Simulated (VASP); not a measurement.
Write the native input for VASP 6.6.1 that does the following.

```yaml
Task: single point
Functional: r2SCAN
Potentials_or_basis: VASP PAW PBE potentials, release 64 (Hf_pv, N)
Cutoff: 660 eV
k_mesh: 16 × 16 × 16
Occupations: gaussian, width 0.1 eV
Spin: no spin polarisation
Dipole_correction: no
Further_INCAR_settings: ALGO = Normal; EDIFF = 1e-06; NBANDS = 14
```

Crystal: HfN.

```
Hf N
1.0
     0.00000    2.26290    2.26290
     2.26290    0.00000    2.26290
     2.26290    2.26290    0.00000
Hf N
1 1
Direct
  0.00000 0.00000 0.00000
  0.50000 0.50000 0.50000
```

One way to write it, as run:

POSCAR

```
HfN
1.0
    0.0000000000      2.2629030713      2.2629030713
    2.2629030713      0.0000000000      2.2629030713
    2.2629030713      2.2629030713      0.0000000000
Hf N
1 1
Direct
    0.0000000000      0.0000000000      0.0000000000
    0.5000000000      0.5000000000      0.5000000000
```

INCAR.step1

```
PREC = Accurate
ENCUT = 660
ISMEAR = 0
SIGMA = 0.1
LREAL = False
LASPH = True
NELM = 120
NBANDS = 14
GGA = PE
ALGO = Normal
EDIFF = 1E-5
LWAVE = True
LCHARG = False
GGA_COMPAT = False
```

INCAR.step2

```
PREC = Accurate
ENCUT = 660
EDIFF = 1E-6
ISMEAR = 0
SIGMA = 0.1
LREAL = False
LASPH = True
NELM = 120
ALGO = Normal
ISIF = 2
LWAVE = False
LCHARG = False
METAGGA = R2SCAN
LMIXTAU = True
NBANDS = 14
ISTART = 1
GGA_COMPAT = False
```

KPOINTS

```
regular mesh
0
Gamma
  16 16 16
```

Potentials or basis: VASP PAW PBE potentials, release 64 (Hf_pv, N).

Launch:

```console
$ cat potpaw_PBE.64/Hf_pv/POTCAR potpaw_PBE.64/N/POTCAR > POTCAR
$ cp INCAR.step1 INCAR
$ mpirun -np 1 vasp_std > vasp.out
$ cp INCAR.step2 INCAR
$ mpirun -np 1 vasp_std > vasp.out
```

It gave:

- Pressure: -2.7 GPa
- Band gap on the k mesh: zero (an odd number of electrons rules out a gap without spin polarisation)

Caveat: the PAW data sets were made with another functional, which shifts forces and pressure a little; spin-orbit coupling is left out, which moves the levels of the heavy elements; an odd number of electrons without spin polarisation forces a metal; a magnetic or distorted state may lie lower.

It took 4.2 min on 1 thread of Intel Xeon 8259CL, on a shared host, peak memory 0.22 GiB.
